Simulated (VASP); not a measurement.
# Tm2CdC2 (P6/mmm) in VASP: a series of runs

Runs on Tm2CdC2. Level: PBE. Tasks: single point, relaxation of cell and atoms.

Program: VASP 6.6.1. These are calculated values, not measurements. Logs are shortened: lines on timing, memory, paths and dates and some standing lists are left out, and cuts for length are marked.

## Step 1: The cell of the first run

Symmetry: P6/mmm, No. 191, hexagonal system. Conventional cell: a = 4.587 Å, b = 4.587 Å, c = 5.499 Å, α = 90.00°, β = 90.00°, γ = 120.00°. Within 3.5 Å of Tm (site symmetry -6m2) lie 3 Tm at 2.65 Å and 6 C at 2.74 Å. Cd (site symmetry 6/mmm) has 2 C at 2.06 Å within 2.7 Å. C (site symmetry 6mm) has 1 C at 1.38 Å within 1.8 Å.

The cell was generated, and may not be a known phase.

## Step 2: Single point, PBE

INCAR reads:

```
SYSTEM = Tm2CdC2
ALGO = Normal
EDIFF = 1E-6
ENCUT = 600
GGA = PE
GGA_COMPAT = .False.
ISIF = 2
ISMEAR = 0
LASPH = .True.
LCHARG = .False.
LMAXMIX = 6
LREAL = .False.
LWAVE = .False.
NBANDS = 27
NELM = 200
PREC = Accurate
SIGMA = 0.1
```

KPOINTS reads:

```
k-points
0
Gamma
  6 6 4
  0 0 0
```

POSCAR reads:

```
Tm2CdC2
1.0
    4.5872385967      0.0000000030      0.0000000000
   -2.2936193010      3.9726651565      0.0000000000
    0.0000000000      0.0000000000      5.4993968220
Tm Cd C
2 1 2
Direct
    0.3333333333      0.6666666667      0.0000000000
    0.6666666667      0.3333333333      0.0000000000
    0.0000000000      0.0000000000      0.5000000000
    0.0000000000      0.0000000000      0.1254342192
    0.0000000000      0.0000000000      0.8745657808
```

Potentials or basis: VASP PAW PBE potentials, release 64 (Tm_3, Cd, C), 4f in core.

Started as:

```console
cat potpaw_PBE.64/Tm_3/POTCAR potpaw_PBE.64/Cd/POTCAR potpaw_PBE.64/C/POTCAR > POTCAR
mpirun -np 1 vasp_std > vasp.out
```

OUTCAR:

```text
SYSTEM = Tm2CdC2
   EDIFF = 1E-6
   ENCUT = 600
   GGA = PE
   ISIF = 2
   ISMEAR = 0
   LASPH = .True.
   LREAL = .False.
   NELM = 200
   PREC = Accurate

 ion  position               nearest neighbor table
   1  0.333  0.667  0.000-   2 2.65   2 2.65   2 2.65   5 2.74   4 2.74   5 2.74   4 2.74   5 2.74
                             4 2.74
   2  0.667  0.333  0.000-   1 2.65   1 2.65   1 2.65   5 2.74   4 2.74   4 2.74   5 2.74   4 2.74
                             5 2.74
   3  0.000  0.000  0.500-   4 2.06   5 2.06
   4  0.000  0.000  0.125-   5 1.38   3 2.06   1 2.74   2 2.74   2 2.74   1 2.74   2 2.74   1 2.74

   5  0.000  0.000  0.875-   4 1.38   3 2.06   1 2.74   2 2.74   2 2.74   1 2.74   2 2.74   1 2.74

  LATTYP: Found a hexagonal cell.
 ALAT       =     4.5872385967
 C/A-ratio  =     1.1988469111

  Lattice vectors:

 A1 = (   4.5872385967,   0.0000000030,   0.0000000000)
 A2 = (  -2.2936193010,   3.9726651565,   0.0000000000)
 A3 = (   0.0000000000,   0.0000000000,   5.4993968220)

Analysis of symmetry for initial positions (statically):
=====================================================================
 Subroutine PRICEL returns:
 Original cell was already a primitive cell.

 Routine SETGRP: Setting up the symmetry group for a
 hexagonal supercell.

 Subroutine GETGRP returns: Found 24 space group operations
 (whereof 24 operations were pure point group operations)
 out of a pool of 24 trial point group operations.

The static configuration has the point symmetry D_6h.

Analysis of symmetry for dynamics (positions and initial velocities):
=====================================================================
 Subroutine PRICEL returns:
 Original cell was already a primitive cell.

 Routine SETGRP: Setting up the symmetry group for a
 hexagonal supercell.

 Subroutine GETGRP returns: Found 24 space group operations
 (whereof 24 operations were pure point group operations)
 out of a pool of 24 trial point group operations.

The dynamic configuration has the point symmetry D_6h.

 Subroutine INISYM returns: Found 24 space group operations
 (whereof 24 operations are pure point group operations),
 and found     1 'primitive' translations

----------------------------------------------------------------------------------------

                                     Primitive cell

  volume of cell :     100.2186

  direct lattice vectors                    reciprocal lattice vectors
     4.587238597  0.000000003  0.000000000     0.217996073  0.125860092  0.000000000
    -2.293619301  3.972665157  0.000000000    -0.000000000  0.251720183  0.000000000
     0.000000000  0.000000000  5.499396822     0.000000000  0.000000000  0.181838124

  length of vectors
     4.587238597  4.587238597  5.499396822     0.251720183  0.251720183  0.181838124

  position of ions in fractional coordinates (direct lattice)
     0.333333333  0.666666667  0.000000000
     0.666666667  0.333333333  0.000000000
     0.000000000  0.000000000  0.500000000
     0.000000000  0.000000000  0.125434219
     0.000000000  0.000000000  0.874565781

  ion indices of the primitive-cell ions
   primitive index   ion index
                 1           1
                 2           2
                 3           3
                 4           4
                 5           5

----------------------------------------------------------------------------------------

 KPOINTS: k-points

Automatic generation of k-mesh.
 Grid dimensions read from file:
 generate k-points for:    6    6    4

 Generating k-lattice:

  Cartesian coordinates                     Fractional coordinates (reciprocal lattice)
     0.036332679  0.020976682  0.000000000     0.166666667  0.000000000  0.000000000
    -0.000000000  0.041953364  0.000000000     0.000000000  0.166666667  0.000000000
     0.000000000  0.000000000  0.045459531     0.000000000  0.000000000  0.250000000

  Length of vectors
     0.041953364  0.041953364  0.045459531

  Shift w.r.t. Gamma in fractional coordinates (k-lattice)
     0.000000000  0.000000000  0.000000000

 Subroutine IBZKPT returns following result:
 ===========================================

 Found     21 irreducible k-points:

 Following reciprocal coordinates:
            Coordinates               Weight
  0.000000  0.000000  0.000000      1.000000
  0.166667  0.000000  0.000000      6.000000
  0.333333  0.000000  0.000000      6.000000
  0.500000  0.000000  0.000000      3.000000
  0.166667  0.166667  0.000000      6.000000
  0.333333  0.166667  0.000000     12.000000
[... 13 lines left out ...]
  0.333333  0.166667  0.500000     12.000000
  0.333333  0.333333  0.500000      2.000000
   k-points           NKPTS =     21   k-points in BZ     NKDIM =     21   number of bands    NBANDS=     27
   number of dos      NEDOS =    301   number of ions     NIONS =      5
   total plane-waves  NPLWV =  76800
   dimension x,y,z NGX =    40 NGY =   40 NGZ =   48
   dimension x,y,z NGXF=    80 NGYF=   80 NGZF=   96
   ions per type =               2   1   2
   NGX,Y,Z   is equivalent  to a cutoff of  14.50, 14.50, 14.51 a.u.
   NGXF,Y,Z  is equivalent  to a cutoff of  28.99, 28.99, 29.02 a.u.
 SYSTEM =  Tm2CdC2
   PREC   = accura    normal or accurate (medium, high low for compatibility)
   ISTART =      0    job   : 0-new  1-cont  2-samecut
   ICHARG =      2    charge: 1-file 2-atom 10-const
   ISPIN  =      1    spin polarized calculation?
   LNONCOLLINEAR =      F non collinear calculations
   LSORBIT =      F    spin-orbit coupling
   LASPH  =      T    aspherical Exc in radial PAW
   ENCUT  =  600.0 eV  44.10 Ry    6.64 a.u.   9.16  9.16 10.98*2*pi/ulx,y,z
   NELM   =    200;   NELMIN=  2; NELMDL= -5     # of ELM steps
   EDIFF  = 0.1E-05   stopping-criterion for ELM
   LREAL  =      F    real-space projection
   EDIFFG = 0.1E-04   stopping-criterion for IOM
   NSW    =      0    number of steps for IOM
   IBRION =     -1    ionic relax: 0-MD 1-quasi-New 2-CG
   NFREE  =      0    steps in history (QN), initial steepest desc. (CG)
   ISIF   =      2    stress and relaxation
   ISYM   =      2    0-nonsym 1-usesym 2-fastsym
   POTIM  = 0.5000    time-step for ionic-motion
   TEBEG  =    0.0;   TEEND  =   0.0 temperature during run
   PSTRESS=    0.0 pullay stress
   NELECT =      38.0000    total number of electrons
   NUPDOWN=      -1.0000    fix difference up-down
   EMIN   =  10.00;   EMAX   =-10.00  energy-range for DOS
   EFERMI =   0.00;   METHOD = LEGACY
   ISMEAR =     0;   SIGMA  =   0.10  broadening in eV -4-tet -1-fermi 0-gaus
   EFERMI_NEDOS =   21; number of points for ismear=-14 and -15
   IALGO  =     38    algorithm
   IMIX   =      4    mixing-type and parameters
     AMIX     =   0.40;   BMIX     =  1.00
     AMIX_MAG =   1.60;   BMIX_MAG =  1.00
  volume/ion in A,a.u.               =      20.04       135.26
  Fermi-wavevector in a.u.,A,eV,Ry     =   1.184913  2.239161 19.102846  1.404020
  Thomas-Fermi vector in A             =   2.321118
   LORBIT       =      0    0 simple, 1 ext, 2 COOP (PROOUT), +10 PAW based schemes
   GGA     = PE    functional components
   LHFCALC =     F    Hartree Fock is set to
   AEXX    =    0.0000 exact exchange contribution
   IVDW    =     0    specifies the selected vdW correction
   LEPSILON=     F    determine dielectric tensor
   LRPA    =     F    only Hartree local field effects (RPA)
 non-spin polarized calculation
 Gauss-broadening in eV      SIGMA  =   0.10
  energy-cutoff  :      600.00
  volume of cell :      100.22
 maximum number of plane-waves:      3376
 NGX is ok and might be reduce to    40

 number of electron      37.9999998 magnetization

 Free energy of the ion-electron system (eV)
  ---------------------------------------------------
  ext. energy  EPLUGINS =         0.00000000
  ---------------------------------------------------
  free energy    TOTEN  =       -22.40964934 eV

  energy without entropy =      -22.38931147  energy(sigma->0) =      -22.39948041

 E-fermi :   3.4647     XC(G=0):  -9.9726

 val. band max:        3.4621735457   @ k =   0.1667   0.1667   0.2500
 cond. band min:       3.4861125244   @ k =   0.1667   0.0000   0.5000
 fundamental gap:      0.0239389787
 Fermi energy:         3.4647069537

 k-point     1 :       0.0000    0.0000    0.0000
  band No.  band energies     occupation
      1     -23.6484      2.00000
      2     -23.6484      2.00000
      3     -22.6853      2.00000
      4     -22.0706      2.00000
      5     -21.7922      2.00000
      6     -21.7922      2.00000
[... 19 lines left out ...]
     26       7.5007      0.00000
     27       7.6182      0.00000

 k-point     2 :       0.1667    0.0000    0.0000
  band No.  band energies     occupation
      1     -23.6999      2.00000
      2     -23.5726      2.00000
      3     -22.6498      2.00000
      4     -22.1079      2.00000
      5     -21.8923      2.00000
      6     -21.7242      2.00000
[... 19 lines left out ...]
     26       7.2219      0.00000
     27       7.5198      0.00000

 k-point     3 :       0.3333    0.0000    0.0000
  band No.  band energies     occupation
      1     -23.7936      2.00000
      2     -23.4014      2.00000
      3     -22.5578      2.00000
      4     -22.2035      2.00000
      5     -22.1036      2.00000
      6     -21.5971      2.00000
[... 19 lines left out ...]
     26       7.4374      0.00000
     27       7.5768      0.00000

 k-point     4 :       0.5000    0.0000    0.0000
  band No.  band energies     occupation
      1     -23.8368      2.00000
      2     -23.2999      2.00000
      3     -22.4836      2.00000
      4     -22.2795      2.00000
      5     -22.2210      2.00000
      6     -21.5372      2.00000
[... 19 lines left out ...]
     26       7.6114      0.00000
     27       7.8176      0.00000
[... 426 lines left out ...]
      4     -22.1764      2.00000
      5     -22.0821      2.00000
      6     -21.6073      2.00000
[... 19 lines left out ...]
     26       6.6835      0.00000
     27       7.0315      0.00000

 k-point    20 :       0.3333    0.1667    0.5000
  band No.  band energies     occupation
      1     -23.8974      2.00000
      2     -23.1623      2.00000
      3     -22.4851      2.00000
      4     -22.3419      2.00000
      5     -22.2804      2.00000
      6     -21.4911      2.00000
[... 19 lines left out ...]
     26       6.5738      0.00000
     27       7.4623      0.00000

 k-point    21 :       0.3333    0.3333    0.5000
  band No.  band energies     occupation
      1     -23.9655      2.00000
      2     -22.7501      2.00000
      3     -22.7501      2.00000
      4     -22.3832      2.00000
      5     -22.3832      2.00000
      6     -21.4239      2.00000
[... 19 lines left out ...]
     26       6.3201      0.00000
     27       6.3201      0.00000

------------------------ aborting loop because EDIFF is reached ----------------------------------------

  FORCE on cell =-STRESS in cart. coord.  units (eV):
  Direction    XX          YY          ZZ          XY          YZ          ZX
  --------------------------------------------------------------------------------------
  -------------------------------------------------------------------------------------
  Total        0.4014178      0.4014178      0.6562414     -0.0000000     -0.0000000      0.0000000
  in kB        6.4173959      6.4173959     10.4912163     -0.0000000     -0.0000000      0.0000000
  external PRESSURE =       7.7753360 kB  Pullay stress =       0.0000000 kB

 VOLUME and BASIS-vectors are now :
 -----------------------------------------------------------------------------
  energy-cutoff  :      600.00
  volume of cell :      100.22
      direct lattice vectors                 reciprocal lattice vectors
     4.587238597  0.000000003  0.000000000     0.217996073  0.125860092  0.000000000
    -2.293619301  3.972665157  0.000000000    -0.000000000  0.251720183  0.000000000
     0.000000000  0.000000000  5.499396822     0.000000000  0.000000000  0.181838124

 POSITION                                       TOTAL-FORCE (eV/Angst)
 -----------------------------------------------------------------------------------
     -0.00000      2.64844      0.00000         0.000000      0.000000      0.000000
      2.29362      1.32422      0.00000        -0.000000      0.000000      0.000000
      0.00000      0.00000      2.74970         0.000000     -0.000000      0.000000
      0.00000      0.00000      0.68981        -0.000000     -0.000000     -0.048937
      0.00000      0.00000      4.80958         0.000000     -0.000000      0.048937
 -----------------------------------------------------------------------------------
    total drift:                                0.000000     -0.000000      0.000000

  FREE ENERGIE OF THE ION-ELECTRON SYSTEM (eV)
  ---------------------------------------------------
  free  energy   TOTEN  =       -22.4096493397 eV

  energy  without entropy=      -22.3893114742  energy(sigma->0) =      -22.39948041
```

Wall time 84 s (1 thread of Intel Xeon Platinum 8488C (Sapphire Rapids), shared host); peak memory 0.29 GiB.

What came out:

| Quantity | Value |
| --- | --- |
| Free energy | -22.4096 eV |
| Pressure | 0.8 GPa |
| Largest force | 0.049 eV/Å |
| Band gap on the k mesh | zero (bands 19 and 20 overlap by 1.10 eV) |

Forces on the atoms (eV/Å):
```
Tm   0.000  0.000  0.000
Tm   0.000  0.000  0.000
Cd   0.000  0.000  0.000
C    0.000  0.000 -0.049
C    0.000  0.000  0.049
```

Levels at points of the mesh, in eV from the Fermi level:
| k point | band 16 | band 17 | band 18 | band 19 | band 20 | band 21 | band 22 | band 23 |
| --- | --- | --- | --- | --- | --- | --- | --- | --- |
| (0.00, 0.00, 0.00) | -5.69 | -0.13 | 0.18 | 0.18 | 0.32 | 0.32 | 0.32 | 2.50 |
| (0.50, 0.00, 0.00) | -5.40 | -1.63 | -1.24 | -1.09 | -0.18 | 0.94 | 1.46 | 1.50 |
| (0.00, 0.00, 0.50) | -5.31 | -0.71 | -0.71 | -0.27 | -0.10 | 0.06 | 0.06 | 0.97 |
| (0.50, 0.00, 0.50) | -4.99 | -2.43 | -2.28 | -1.00 | 1.21 | 1.22 | 1.26 | 1.60 |

Caveat: spin-orbit coupling is left out, which moves the levels of the heavy elements; the 4f electrons are frozen in the core, so they carry no moment and show no levels. Spin polarisation is off, so any magnetic state and its effect on volume and gap are missing.

## Step 3: Single point, PBE

This run uses another cell than the first one, of 20.77 Å³/atom.

INCAR reads:

```
SYSTEM = Tm2CdC2
  PREC = Accurate
  ENCUT = 600
  EDIFF = 1E-6
  ISMEAR = 0
  SIGMA = 0.1
  LREAL = .False.
  LASPH = .True.
  NELM = 200
  ALGO = Normal
  ISIF = 2
  LWAVE = .False.
  LCHARG = .True.
  GGA = PE
  LELF = .True.
  LVHAR = .True.
  NBANDS = 27
  GGA_COMPAT = .False.
  LMAXMIX = 6
```

KPOINTS reads:

```
regular mesh
0
Gamma
  6 6 4
  0 0 0
```

POSCAR reads:

```
Tm2CdC2
1.0
    4.4282983900      0.0000000000      0.0000000000
   -2.2141492000      3.8350189000      0.0000000000
    0.0000000000      0.0000000000      6.1151047400
Tm Cd C
2 1 2
Direct
    0.3333333300      0.6666666700      0.0000000000
    0.6666666700      0.3333333300      0.0000000000
    0.0000000000      0.0000000000      0.5000000000
    0.0000000000      0.0000000000      0.2123980600
    0.0000000000      0.0000000000      0.7876019400
```

Potentials or basis: VASP PAW PBE potentials, release 64 (Tm_3, Cd, C), 4f in core.

Started as:

```console
cat potpaw_PBE.64/Tm_3/POTCAR potpaw_PBE.64/Cd/POTCAR potpaw_PBE.64/C/POTCAR > POTCAR
mpirun -np 1 vasp_std > vasp.out
```

Run time: 83 s. Hardware: 1 thread of Intel Xeon Platinum 8488C (Sapphire Rapids), shared host; peak memory 0.28 GiB.

The run converged. Its results:

* Free energy: -17.2142 eV
* Pressure: 13.3 GPa
* Largest force: 10.678 eV/Å
* Band gap on the k mesh: zero (bands 19 and 20 overlap by 0.85 eV)

Forces in eV/Å, atoms in the order of the input:
```
Tm    0.000   0.000   0.000
Tm    0.000   0.000   0.000
Cd    0.000   0.000   0.000
C     0.000   0.000 -10.678
C     0.000   0.000  10.678
```

Stress tensor (GPa, compression positive):
```
-3.45  0.00  0.00
 0.00 -3.45  0.00
 0.00  0.00 46.95
```

Levels at points of the mesh, in eV from the Fermi level:
```csv
k point,band 16,band 17,band 18,band 19,band 20,band 21,band 22,band 23
"(0.00, 0.00, 0.00)",-2.56,-0.23,-0.23,0.19,0.19,0.89,1.09,1.81
"(0.50, 0.00, 0.00)",-2.53,-1.97,-0.86,-0.19,0.16,0.42,0.78,2.11
"(0.00, 0.00, 0.50)",-1.74,-1.54,-1.53,-1.53,0.17,0.17,0.61,2.35
"(0.50, 0.00, 0.50)",-2.85,-2.76,-1.73,-1.21,-0.04,1.39,1.55,2.00
```

Caveat: the stress differs along the axes, from -3 to 47 GPa; spin-orbit coupling is left out, which moves the levels of the heavy elements; the 4f electrons are frozen in the core, so they carry no moment and show no levels; forces of over 1 eV/Å act on the atoms, so gaps and moduli don't describe the material at rest.

[end of part 1 of 2]

The gap in the log of VASP goes by the Fermi energy; the results here count the filled bands.